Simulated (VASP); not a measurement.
Crystal: AgBr.

```
CELL_PARAMETERS angstrom
0.00000 2.81156 2.81156
2.81156 0.00000 2.81156
2.81156 2.81156 0.00000
ATOMIC_POSITIONS crystal
Ag 0.00000 0.00000 0.00000
Br 0.50000 0.50000 0.50000
```

Base run:

```yaml
Program: VASP 6.6.1
Functional: HSE06
Potentials_or_basis: VASP PAW PBE potentials, release 64 (Ag, Br)
Cutoff: 400 eV
k_mesh: 6 × 6 × 6
Occupations: fermi-dirac, width 0.05 eV
Spin: no spin polarisation
```

Its results: band gap on the k mesh 1.99 eV (least direct gap 4.09 eV); pressure 5.3 GPa.

The run is repeated on the same cell with these changes: functional from HSE06 to r2SCAN; cutoff from 400 eV to 550 eV; k mesh from 6 × 6 × 6 to 8 × 8 × 8. What comes out?

Band gap on the k mesh 1.26 eV (least direct gap 3.53 eV); pressure 4.8 GPa.

Several settings changed at once.

Caveats: the cell stands under pressure; the PAW data sets were made with another functional, which shifts forces and pressure a little.

A k mesh can miss the band edges.

Wall times with 2 atoms in the input: r2SCAN single point, 2.1 min on one MPI rank of AMD EPYC 7R43 (Zen 3); HSE06 single point, 23 min on one MPI rank of Intel Xeon Platinum 8259CL (Skylake/Cascade Lake). This isn't a like-for-like benchmark. The hosts were shared, so the times are rough.
